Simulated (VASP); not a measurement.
The system is KI.

```
CELL_PARAMETERS angstrom
5.07480 0.00000 0.00000
-2.53740 4.39490 0.00000
0.00000 0.00000 8.28706
ATOMIC_POSITIONS crystal
K 0.00000 0.00000 0.00000
K 0.00000 0.00000 0.50000
I 0.33333 0.66667 0.25000
I 0.66667 0.33333 0.75000
```

```yaml
Program: VASP 6.6.1
Task: relaxation of cell and atoms
Functional: PBE
Potentials_or_basis: VASP PAW PBE potentials, release 64 (K_sv, I)
Cutoff: 600 eV
k_mesh: 6 × 6 × 3
Occupations: gaussian, width 0.02 eV
Spin: no spin polarisation
```

At the start: pressure 0.1 GPa; volume 46.21 Å³/atom.

Task: How do energy, volume and symmetry change on relaxing?

Result: Over 6 steps the energy falls by 5.6 meV/atom and the volume is 46.53 Å³/atom (+0.7 %); space group P6_3/mmc (No. 194, to 0.1 Å) before and after.

Step by step:
| step | energy change (eV) | largest force (eV/Å) | pressure (GPa) | volume (Å³) |
| --- | --- | --- | --- | --- |
| 1 | 0.0000 | 0.0000 | 0.11 | 184.83 |
| 2 | -0.0074 | 0.0000 | 0.06 | 185.70 |
| 3 | -0.0198 | 0.0000 | -0.10 | 188.23 |
| 4 | -0.0207 | 0.0000 | -0.16 | 189.09 |
| 5 | -0.0223 | 0.0000 | -0.05 | 187.07 |
| 6 | -0.0225 | 0.0000 | 0.00 | 186.11 |

Final structure:
```cif
data_structure
_symmetry_space_group_name_H-M 'P 1'
_symmetry_Int_Tables_number 1
_cell_length_a 4.9740
_cell_length_b 4.9740
_cell_length_c 8.6862
_cell_angle_alpha 90.000
_cell_angle_beta 90.000
_cell_angle_gamma 120.000
_cell_volume 186.11
loop_
_atom_site_label
_atom_site_type_symbol
_atom_site_fract_x
_atom_site_fract_y
_atom_site_fract_z
_atom_site_occupancy
K1 K 0.00000 0.00000 0.00000 1
K2 K 0.00000 0.00000 0.50000 1
I1 I 0.33333 0.66667 0.25000 1
I2 I 0.66667 0.33333 0.75000 1
```

The PBE cell relaxation behind this (4 atoms in its input) needed 3.7 min on one MPI rank of Intel Xeon Platinum 8488C (Sapphire Rapids). The command was `mpirun -np 1 vasp_std > vasp.out`. The host was shared, so the time is rough.
